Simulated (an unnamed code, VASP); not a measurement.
**Two plane-wave programs on Mg**

Contents of INCAR:

```
ALGO = Normal
EDIFF = 1E-7
ENCUT = 520
GGA = CA
ISIF = 2
ISMEAR = 0
LASPH = T
LCHARG = F
LREAL = F
LWAVE = F
NBANDS = 9
NELM = 80
PREC = Accurate
SIGMA = 0.1
```

The input KPOINTS:

```
k-points
0
Gamma
  6 6 4
```

The input POSCAR:

```
Mg
1.0
    3.2093000000      0.0000000000      0.0000000000
   -1.6046500000      2.7793353300      0.0000000000
    0.0000000000      0.0000000000      5.2103000000
Mg
2
Direct
    0.3333333300      0.6666666700      0.2500000000
    0.6666666700      0.3333333300      0.7500000000
```

Input for the unnamed code:

```yaml
crystal:
  lattice:
    - [3.2093, 0.0, 0.0]
    - [-1.60465, 2.77933533, 0.0]
    - [0.0, 0.0, 5.2103]
  atoms:
    - { symbol: Mg, position: [0.33333333, 0.66666667, 0.25] }
    - { symbol: Mg, position: [0.66666667, 0.33333333, 0.75] }
basis:
  ecutwfc: 420
kpoints:
  mp_grid: { grid: [6, 6, 4] }
hamiltonian:
  xc: lda
  pseudopotentials: { kind: paw, paw: { folder: soft_1 } }
scf:
  occupations: { method: gaussian, width: 0.1 }
output:
  forces: true
  stress: true
  eigenvalues: true
```

Alike in both runs: task single point; functional LDA; k mesh 6 × 6 × 4; occupations gaussian, width 0.1 eV; no spin polarisation.

|  | VASP | unnamed code |
| --- | --- | --- |
| version | VASP 6.6.1 | unnamed code |
| potentials or method | VASP PAW LDA potentials, release 64 (Mg), cutoff 520 eV | scalar-relativistic, plane waves, PAW |
| valence electrons in the cell | 4 | 20 |

VASP gave:

* gap on the k mesh at the Fermi level (eV): none
* pressure (GPa): -2.8
* traceless stress, the component that is largest in VASP (GPa): -0.09

Question: What did the unnamed code give for the same quantities?

Answer: gap on the k mesh at the Fermi level (eV): none; pressure (GPa): -2.5; traceless stress, the component that is largest in VASP (GPa): -0.10.

LDA's correlation is that of Perdew and Zunger in VASP and of Perdew and Wang (1992) in the unnamed code. A gap of «none» marks a metal or a gap that the smearing closes. VASP's potentials hold 4 valence electrons a cell and the unnamed code's 20, so a difference there can come from the potentials and not from the codes.

The k mesh is coarse, so the values compare programs but aren't converged.

Time and hardware:

|  | unnamed code | VASP |
| --- | --- | --- |
| wall time | 0.91 s | not given |
| run on | 4 threads | 1 core |
| processor | Arm Neoverse V1 | virtual AMD Turin |
| launch command | `dft run input.yaml --threads 4 --pin off --max-ram 10240MiB --backend cpu --events-out ev --progress --plain --runs-dir out` | `mpirun -np 1 vasp_std > vasp.out` |

Each run was timed once on a shared host, so it is rough. A time includes anything else that the run computed. The unnamed code was a development build. These times show the scale of the cost.
